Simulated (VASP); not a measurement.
Runs of VASP 6.6.1 on InGaN. The structure is that of space group P-6m2 (No. 187), or close to it. The cells are those of the table. The cell was generated, and may not be a known phase.

```tsv
task	cell	k mesh	cutoff (eV)	gap on the mesh (eV)	pressure (GPa)	moment (μB)	relaxed volume (Å³/atom)
single point	a = 4.211, b = 4.211, c = 3.799 Å, angles 90.0, 90.0, 120.0°, 3 atoms	6 × 6 × 4	520	none	5.1	(b)	-
single point	a = 4.575, b = 4.575, c = 3.044 Å, angles 90.0, 90.0, 120.0°, 3 atoms	6 × 6 × 4	520	none	(a)	1.05	-
relaxation of cell and atoms	relaxed from a = 4.575, b = 4.575, c = 3.044 Å, angles 90.0, 90.0, 120.0°, 3 atoms	6 × 6 × 6	600	none	-0.1	1.03	18.75
relaxation of cell and atoms	relaxed from a = 4.211, b = 4.211, c = 3.799 Å, angles 90.0, 90.0, 120.0°, 3 atoms	6 × 6 × 4	600	none	0.3	1.07	18.37
single point	a = 4.580, b = 4.580, c = 3.095 Å, angles 90.0, 90.0, 120.0°, 3 atoms	6 × 6 × 6	520	none	(c)	1.03	-
```

Alike in all rows: level PBE; potentials or basis VASP PAW PBE potentials, release 64 (In_d, Ga_d, N); spin collinear, ferromagnetic start; smearing gaussian 0.1 eV.

Task: Fill in the values left out.

Result: (a) 0.2; (b) 0.93; (c) 0.0.

Caveats: some runs use coarse meshes; spin-orbit coupling is left out, which moves the levels of the heavy elements; a cell axis changed by over 15 % at a fixed basis, so the end point is rough (at least some runs).

A k mesh can miss the band edges, and the runs leave out spin-orbit coupling on Ga, In.

A gap of «none» marks levels without a gap at the run's occupations.

Wall times with 3 atoms in the input: PBE single point (3 runs), 41 to 51 s each; PBE cell relaxation (2 runs), 2.5 to 3.4 min each. They ran on one MPI rank of AMD EPYC 9R45 (Zen 5). Launch command: `mpirun -np 1 vasp_std > vasp.out`. Each time covers all that its run computed. The hosts were shared with other jobs.
